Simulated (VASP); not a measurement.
# GaAg2SbS (P6mm) in VASP: single point with PBE

Aim: the single point of GaAg2SbS with PBE.

Everything below comes from runs of VASP 6.6.1. Logs are shortened: lines on timing, memory, paths and dates and some standing lists are left out, and cuts for length are marked.

## (1) The cell of the first run

It takes space group P6mm (No. 183, hexagonal). Conventional cell: a = 4.607 Å, b = 4.607 Å, c = 7.654 Å, α = 90.00°, β = 90.00°, γ = 120.00°. Ga (site symmetry 6mm) has 1 S at 2.22 Å and 6 Ag at 2.93 Å and 1 Sb at 3.01 Å within 3.1 Å. Ag (site symmetry 3m) has 3 Ag at 2.66 Å and 3 Ga at 2.93 Å and 3 Sb at 3.21 Å within 3.5 Å. Within 3.3 Å of Sb (site symmetry 6mm) lie 1 S at 2.42 Å and 1 Ga at 3.01 Å and 6 Ag at 3.21 Å. S (site symmetry 6mm) has 1 Ga at 2.22 Å and 1 Sb at 2.42 Å within 2.9 Å.

The cell was generated, and may not be a known phase.

## (2) Single point, PBE

INCAR

```
SYSTEM = GaAg2SbS
PREC     = Accurate       ! precision mode
ENCUT    = 500            ! plane-wave cutoff, eV
EDIFF    = 1E-6           ! SCF threshold, eV
ISMEAR   = 0              ! smearing method
SIGMA    = 0.15           ! smearing width, eV
LREAL    = .False.        ! projectors in reciprocal space
LASPH    = .True.         ! aspherical terms in the spheres
NELM     = 120            ! most SCF steps
ALGO     = Normal         ! electronic algorithm
ISIF     = 2              ! what is computed and relaxed
LWAVE    = .False.        ! write WAVECAR
LCHARG   = .False.        ! write CHGCAR
GGA      = PE             ! functional
NBANDS   = 31             ! bands
GGA_COMPAT= .False.
```

KPOINTS

```
Automatic mesh
0
Gamma
  4 4 2
  0 0 0
```

POSCAR

```
GaAg2SbS
1.0
    4.6069835368     -0.0000000033      0.0000000000
   -2.3034917655      3.9897647794      0.0000000000
    0.0000000000      0.0000000000      7.6540910369
Ga Ag Sb S
1 2 1 1
Direct
    0.0000000000      0.0000000000      0.7336735099
    0.3333333333      0.6666666667      0.8930172845
    0.6666666667      0.3333333333      0.8930172845
    0.0000000000      0.0000000000      0.1273025976
    0.0000000000      0.0000000000      0.4432623235
```

Potentials or basis: VASP PAW PBE potentials, release 64 (Ga_d, Ag, Sb, S).

Started as:

```bash
$ cat potpaw_PBE.64/Ga_d/POTCAR potpaw_PBE.64/Ag/POTCAR potpaw_PBE.64/Sb/POTCAR potpaw_PBE.64/S/POTCAR > POTCAR
$ mpirun -np 1 vasp_std > vasp.out
```

OUTCAR:

```text
SYSTEM = GaAg2SbS
   PREC = Accurate
   ENCUT = 500
   EDIFF = 1E-6
   ISMEAR = 0
   LREAL = .False.
   LASPH = .True.
   NELM = 120
   ISIF = 2
   GGA = PE

 ion  position               nearest neighbor table
   1  0.000  0.000  0.734-   5 2.22   3 2.93   2 2.93   3 2.93   2 2.93   3 2.93   2 2.93   4 3.01

   2  0.333  0.667  0.893-   3 2.66   3 2.66   3 2.66   1 2.93   1 2.93   1 2.93   4 3.21   4 3.21
                             4 3.21
   3  0.667  0.333  0.893-   2 2.66   2 2.66   2 2.66   1 2.93   1 2.93   1 2.93   4 3.21   4 3.21
                             4 3.21
   4  0.000  0.000  0.127-   5 2.42   1 3.01   3 3.21   2 3.21   3 3.21   2 3.21   3 3.21   2 3.21

   5  0.000  0.000  0.443-   1 2.22   4 2.42

  LATTYP: Found a hexagonal cell.
 ALAT       =     4.6069835368
 C/A-ratio  =     1.6614105468

  Lattice vectors:

 A1 = (   4.6069835368,  -0.0000000033,   0.0000000000)
 A2 = (  -2.3034917655,   3.9897647794,   0.0000000000)
 A3 = (   0.0000000000,   0.0000000000,   7.6540910369)

Analysis of symmetry for initial positions (statically):
=====================================================================
 Subroutine PRICEL returns:
 Original cell was already a primitive cell.

 Routine SETGRP: Setting up the symmetry group for a
 hexagonal supercell.

 Subroutine GETGRP returns: Found 12 space group operations
 (whereof 12 operations were pure point group operations)
 out of a pool of 24 trial point group operations.

The static configuration has the point symmetry C_6v.

Analysis of symmetry for dynamics (positions and initial velocities):
=====================================================================
 Subroutine PRICEL returns:
 Original cell was already a primitive cell.

 Routine SETGRP: Setting up the symmetry group for a
 hexagonal supercell.

 Subroutine GETGRP returns: Found 12 space group operations
 (whereof 12 operations were pure point group operations)
 out of a pool of 24 trial point group operations.

The dynamic configuration has the point symmetry C_6v.

 Subroutine INISYM returns: Found 12 space group operations
 (whereof 12 operations are pure point group operations),
 and found     1 'primitive' translations

----------------------------------------------------------------------------------------

                                     Primitive cell

  volume of cell :     140.6882

  direct lattice vectors                    reciprocal lattice vectors
     4.606983537 -0.000000003  0.000000000     0.217061770  0.125320671  0.000000000
    -2.303491766  3.989764779  0.000000000     0.000000000  0.250641342  0.000000000
     0.000000000  0.000000000  7.654091037     0.000000000  0.000000000  0.130649086

  length of vectors
     4.606983537  4.606983537  7.654091037     0.250641342  0.250641342  0.130649086

  position of ions in fractional coordinates (direct lattice)
     0.000000000  0.000000000  0.733673510
     0.333333333  0.666666667  0.893017284
     0.666666667  0.333333333  0.893017284
     0.000000000  0.000000000  0.127302598
     0.000000000  0.000000000  0.443262324

  ion indices of the primitive-cell ions
   primitive index   ion index
                 1           1
                 2           2
                 3           3
                 4           4
                 5           5

----------------------------------------------------------------------------------------

 KPOINTS: Automatic mesh

Automatic generation of k-mesh.
 Grid dimensions read from file:
 generate k-points for:    4    4    2

 Generating k-lattice:

  Cartesian coordinates                     Fractional coordinates (reciprocal lattice)
     0.054265442  0.031330168  0.000000000     0.250000000 -0.000000000  0.000000000
     0.000000000  0.062660336  0.000000000     0.000000000  0.250000000  0.000000000
     0.000000000  0.000000000  0.065324543     0.000000000  0.000000000  0.500000000

  Length of vectors
     0.062660336  0.062660336  0.065324543

  Shift w.r.t. Gamma in fractional coordinates (k-lattice)
     0.000000000  0.000000000  0.000000000

 Subroutine IBZKPT returns following result:
 ===========================================

 Found      8 irreducible k-points:

 Following reciprocal coordinates:
            Coordinates               Weight
  0.000000  0.000000  0.000000      1.000000
  0.250000 -0.000000  0.000000      6.000000
  0.500000 -0.000000  0.000000      3.000000
  0.250000  0.250000  0.000000      6.000000
  0.000000  0.000000  0.500000      1.000000
  0.250000 -0.000000  0.500000      6.000000
  0.500000 -0.000000  0.500000      3.000000
  0.250000  0.250000  0.500000      6.000000
   k-points           NKPTS =      8   k-points in BZ     NKDIM =      8   number of bands    NBANDS=     31
   number of dos      NEDOS =    301   number of ions     NIONS =      5
   total plane-waves  NPLWV =  72576
   dimension x,y,z NGX =    36 NGY =   36 NGZ =   56
   dimension x,y,z NGXF=    72 NGYF=   72 NGZF=  112
   ions per type =               1   2   1   1
   NGX,Y,Z   is equivalent  to a cutoff of  12.99, 12.99, 12.16 a.u.
   NGXF,Y,Z  is equivalent  to a cutoff of  25.98, 25.98, 24.33 a.u.
 SYSTEM =  GaAg2SbS
   PREC   = accura    normal or accurate (medium, high low for compatibility)
   ISTART =      0    job   : 0-new  1-cont  2-samecut
   ICHARG =      2    charge: 1-file 2-atom 10-const
   ISPIN  =      1    spin polarized calculation?
   LNONCOLLINEAR =      F non collinear calculations
   LSORBIT =      F    spin-orbit coupling
   LASPH  =      T    aspherical Exc in radial PAW
   ENCUT  =  500.0 eV  36.75 Ry    6.06 a.u.   8.40  8.40 13.96*2*pi/ulx,y,z
   NELM   =    120;   NELMIN=  2; NELMDL= -5     # of ELM steps
   EDIFF  = 0.1E-05   stopping-criterion for ELM
   LREAL  =      F    real-space projection
   EDIFFG = 0.1E-04   stopping-criterion for IOM
   NSW    =      0    number of steps for IOM
   IBRION =     -1    ionic relax: 0-MD 1-quasi-New 2-CG
   NFREE  =      0    steps in history (QN), initial steepest desc. (CG)
   ISIF   =      2    stress and relaxation
   ISYM   =      2    0-nonsym 1-usesym 2-fastsym
   POTIM  = 0.5000    time-step for ionic-motion
   TEBEG  =    0.0;   TEEND  =   0.0 temperature during run
   PSTRESS=    0.0 pullay stress
   NELECT =      46.0000    total number of electrons
   NUPDOWN=      -1.0000    fix difference up-down
   EMIN   =  10.00;   EMAX   =-10.00  energy-range for DOS
   EFERMI =   0.00;   METHOD = LEGACY
   ISMEAR =     0;   SIGMA  =   0.15  broadening in eV -4-tet -1-fermi 0-gaus
   EFERMI_NEDOS =   21; number of points for ismear=-14 and -15
   IALGO  =     38    algorithm
   IMIX   =      4    mixing-type and parameters
     AMIX     =   0.40;   BMIX     =  1.00
     AMIX_MAG =   1.60;   BMIX_MAG =  1.00
  volume/ion in A,a.u.               =      28.14       189.88
  Fermi-wavevector in a.u.,A,eV,Ry     =   1.127825  2.131280 17.306453  1.271988
  Thomas-Fermi vector in A             =   2.264512
   LORBIT       =      0    0 simple, 1 ext, 2 COOP (PROOUT), +10 PAW based schemes
   GGA     = PE    functional components
   LHFCALC =     F    Hartree Fock is set to
   AEXX    =    0.0000 exact exchange contribution
   IVDW    =     0    specifies the selected vdW correction
   LEPSILON=     F    determine dielectric tensor
   LRPA    =     F    only Hartree local field effects (RPA)
 non-spin polarized calculation
 Gauss-broadening in eV      SIGMA  =   0.15
  energy-cutoff  :      500.00
  volume of cell :      140.69
 maximum number of plane-waves:      3628
 NGX is ok and might be reduce to    36

 number of electron      46.0000009 magnetization

 Free energy of the ion-electron system (eV)
  ---------------------------------------------------
  ext. energy  EPLUGINS =         0.00000000
  ---------------------------------------------------
  free energy    TOTEN  =       -15.51192064 eV

  energy without entropy =      -15.50873239  energy(sigma->0) =      -15.51032651

 E-fermi :   3.6721     XC(G=0):  -8.8201

 val. band max:        3.4393158482   @ k =   0.2500   0.2500   0.0000
 cond. band min:       3.9025427807   @ k =   0.2500  -0.0000   0.0000
 fundamental gap:      0.4632269325
 Fermi energy:         3.6720877253

 k-point     1 :       0.0000    0.0000    0.0000
  band No.  band energies     occupation
      1     -11.5718      2.00000
      2     -11.3675      2.00000
      3     -11.3675      2.00000
      4     -11.3646      2.00000
      5     -11.3646      2.00000
      6      -9.1352      2.00000
[... 23 lines left out ...]
     30       8.3678      0.00000
     31       8.6174      0.00000

 k-point     2 :       0.2500   -0.0000    0.0000
  band No.  band energies     occupation
      1     -11.5703      2.00000
      2     -11.3679      2.00000
      3     -11.3656      2.00000
      4     -11.3650      2.00000
      5     -11.3638      2.00000
      6      -9.0761      2.00000
[... 23 lines left out ...]
     30       9.3856      0.00000
     31      10.0402      0.00000

 k-point     3 :       0.5000   -0.0000    0.0000
  band No.  band energies     occupation
      1     -11.5690      2.00000
      2     -11.3680      2.00000
      3     -11.3667      2.00000
      4     -11.3636      2.00000
      5     -11.3619      2.00000
      6      -9.0168      2.00000
[... 23 lines left out ...]
     30       9.7971      0.00000
     31      11.5292      0.00000

 k-point     4 :       0.2500    0.2500    0.0000
  band No.  band energies     occupation
      1     -11.5690      2.00000
      2     -11.3665      2.00000
      3     -11.3662      2.00000
      4     -11.3642      2.00000
      5     -11.3633      2.00000
      6      -9.0173      2.00000
[... 23 lines left out ...]
     30       9.9206      0.00000
     31      10.6877      0.00000

 k-point     5 :       0.0000    0.0000    0.5000
  band No.  band energies     occupation
      1     -11.5657      2.00000
      2     -11.3675      2.00000
      3     -11.3675      2.00000
      4     -11.3646      2.00000
      5     -11.3646      2.00000
      6      -9.1156      2.00000
[... 23 lines left out ...]
     30       7.7305      0.00000
     31       9.2469      0.00000

 k-point     6 :       0.2500   -0.0000    0.5000
  band No.  band energies     occupation
      1     -11.5645      2.00000
      2     -11.3679      2.00000
      3     -11.3656      2.00000
      4     -11.3650      2.00000
      5     -11.3638      2.00000
      6      -9.0678      2.00000
[... 23 lines left out ...]
     30       9.4716      0.00000
     31       9.5624      0.00000

 k-point     7 :       0.5000   -0.0000    0.5000
  band No.  band energies     occupation
      1     -11.5633      2.00000
      2     -11.3680      2.00000
      3     -11.3668      2.00000
      4     -11.3636      2.00000
      5     -11.3619      2.00000
      6      -9.0190      2.00000
[... 23 lines left out ...]
     30       9.6451      0.00000
     31       9.9917      0.00000

 k-point     8 :       0.2500    0.2500    0.5000
  band No.  band energies     occupation
      1     -11.5633      2.00000
      2     -11.3665      2.00000
      3     -11.3662      2.00000
      4     -11.3643      2.00000
      5     -11.3633      2.00000
      6      -9.0192      2.00000
[... 23 lines left out ...]
     30       9.7012      0.00000
     31       9.8974      0.00000

------------------------ aborting loop because EDIFF is reached ----------------------------------------

  FORCE on cell =-STRESS in cart. coord.  units (eV):
  Direction    XX          YY          ZZ          XY          YZ          ZX
  --------------------------------------------------------------------------------------
  -------------------------------------------------------------------------------------
  Total        0.2109558      0.2109558      0.0441346      0.0000000     -0.0000000      0.0000000
  in kB        2.4023959      2.4023959      0.5026108      0.0000000     -0.0000000      0.0000000
  external PRESSURE =       1.7691342 kB  Pullay stress =       0.0000000 kB

 VOLUME and BASIS-vectors are now :
 -----------------------------------------------------------------------------
  energy-cutoff  :      500.00
  volume of cell :      140.69
      direct lattice vectors                 reciprocal lattice vectors
     4.606983537 -0.000000003  0.000000000     0.217061770  0.125320671  0.000000000
    -2.303491766  3.989764779  0.000000000     0.000000000  0.250641342  0.000000000
     0.000000000  0.000000000  7.654091037     0.000000000  0.000000000  0.130649086

 POSITION                                       TOTAL-FORCE (eV/Angst)
 -----------------------------------------------------------------------------------
      0.00000      0.00000      5.61560         0.000000      0.000000      0.003975
      0.00000      2.65984      6.83524         0.000000     -0.000000      0.010354
      2.30349      1.32992      6.83524        -0.000000     -0.000000      0.010354
      0.00000      0.00000      0.97439        -0.000000     -0.000000     -0.024043
      0.00000      0.00000      3.39277         0.000000     -0.000000     -0.000641
 -----------------------------------------------------------------------------------
    total drift:                               -0.000000     -0.000000     -0.000444

  FREE ENERGIE OF THE ION-ELECTRON SYSTEM (eV)
  ---------------------------------------------------
  free  energy   TOTEN  =       -15.5119206375 eV

  energy  without entropy=      -15.5087323898  energy(sigma->0) =      -15.51032651
```

Run time: 54 s. Hardware: 1 thread of Intel Xeon 8481C, shared host; peak memory 0.27 GiB.

Results:

- Free energy: -15.5119 eV
- Pressure: 0.2 GPa
- Largest force: 0.024 eV/Å
- Band gap on the k mesh: zero (bands 23 and 24 overlap by 1.27 eV)

Forces in eV/Å, atoms in the order of the input:
```
Ga   0.000  0.000  0.004
Ag   0.000  0.000  0.010
Ag   0.000  0.000  0.010
Sb   0.000  0.000 -0.024
S    0.000  0.000 -0.001
```

Stress tensor (GPa, compression positive):
```
0.24 0.00 0.00
0.00 0.24 0.00
0.00 0.00 0.05
```

Caveat: the k points lie up to 0.41 Å⁻¹ apart, too coarse for converged energies and pressures of a metal; spin-orbit coupling is left out, which moves the levels of the heavy elements.

The gap in the log of VASP goes by the Fermi energy; the results here count the filled bands.